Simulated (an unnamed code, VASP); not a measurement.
# Two plane-wave programs on In2BiSb

File POSCAR:

```
In2BiSb
1.0
    2.3886865966      1.3791088496      7.7942112368
   -2.3886865966      1.3791088496      7.7942112368
    0.0000000000     -2.7582176992      7.7942112368
Sb Bi In
1 1 2
Direct
   -0.0002270398     -0.0002270398     -0.0002270398
    0.5001654260      0.5001654260      0.5001654260
    0.6268844311      0.6268844311      0.6268844311
    0.1231771828      0.1231771828      0.1231771828
```

Contents of INCAR.step1:

```
SYSTEM = In2BiSb
PREC     = Accurate       ! precision mode
ENCUT    = 520            ! plane-wave cutoff, eV
ISMEAR   = -1             ! smearing method
SIGMA    = 0.02           ! smearing width, eV
LREAL    = .FALSE.        ! projectors in reciprocal space
LASPH    = .TRUE.         ! aspherical terms in the spheres
NELM     = 100            ! most SCF steps
NBANDS   = 31             ! bands
GGA      = PE             ! functional
ALGO     = Normal         ! electronic algorithm
EDIFF    = 1E-4           ! SCF threshold, eV
LWAVE    = .TRUE.         ! write WAVECAR
LCHARG   = .FALSE.        ! write CHGCAR
```

INCAR.step2

```
SYSTEM = In2BiSb
PREC     = Accurate       ! precision mode
ENCUT    = 520            ! plane-wave cutoff, eV
EDIFF    = 1E-6           ! SCF threshold, eV
ISMEAR   = -1             ! smearing method
SIGMA    = 0.02           ! smearing width, eV
LREAL    = .FALSE.        ! projectors in reciprocal space
LASPH    = .TRUE.         ! aspherical terms in the spheres
NELM     = 100            ! most SCF steps
ALGO     = Normal         ! electronic algorithm
ISIF     = 2              ! what is computed and relaxed
LWAVE    = .FALSE.        ! write WAVECAR
LCHARG   = .TRUE.         ! write CHGCAR
METAGGA  = R2SCAN         ! meta-GGA
LMIXTAU  = .TRUE.       
LELF     = .TRUE.         ! ELF
LVHAR    = .TRUE.       
NBANDS   = 31             ! bands
ISTART   = 1
```

KPOINTS

```
regular mesh
0
G
  6 6 6
  0 0 0
```

Input for the unnamed code:

```yaml
crystal:
  lattice:
    - [2.3886865966, 1.3791088496, 7.7942112368]
    - [-2.3886865966, 1.3791088496, 7.7942112368]
    - [0.0, -2.7582176992, 7.7942112368]
  atoms:
    - { symbol: Sb, position: [-0.0002270398, -0.0002270398, -0.0002270398] }
    - { symbol: Bi, position: [0.500165426, 0.500165426, 0.500165426] }
    - { symbol: In, position: [0.6268844311, 0.6268844311, 0.6268844311] }
    - { symbol: In, position: [0.1231771828, 0.1231771828, 0.1231771828] }
kpoints:
  mp_grid: { grid: [6, 6, 6] }
  band_path:
    path:
      - [0.0, 0.0, 0.0]
      - [-0.5, -0.5, -0.5]
      - [-0.5, -0.1875385428, -0.8124614572]
      - [-0.1875385428, 0.1875385428, -0.5]
      - [0.0, 0.0, -0.5]
      - [0.0, 0.3437692714, -0.3437692714]
      - [-0.3437692714, 0.0, -0.6562307286]
      - [-0.5, 0.0, -0.5]
      - [-0.05, -0.05, -0.05]
    npoints: 1
hamiltonian:
  xc: r2scan
scf:
  occupations: { method: fermi_dirac, width: 0.02 }
  n_extra_bands: 5
output:
  forces: true
  stress: true
  eigenvalues: true
```

Change from the starting cell: hydrostatic strain +1.5%.

Alike in both runs: task single point; functional r2SCAN; k mesh 6 × 6 × 6; occupations fermi-dirac, width 0.02 eV; no spin polarisation.

|  | VASP | unnamed code |
| --- | --- | --- |
| version | VASP 6.6.1 | unnamed code |
| potentials or method | VASP PAW PBE potentials, release 64 (Sb, Bi_d, In_d) | plane waves, PAW |
| plane-wave cutoff (eV) | 520 | 500 |
| valence electrons in the cell | 46 | 56 |

```csv
,VASP,unnamed code,unnamed code less VASP
pressure (GPa),-1.6,-1.6,+0.06
```

VASP's potentials were made for PBE, not for r2SCAN. VASP's potentials hold 46 valence electrons a cell and the unnamed code's 56, so a difference there can come from the potentials and not from the codes.

Neither program's run includes spin-orbit coupling.
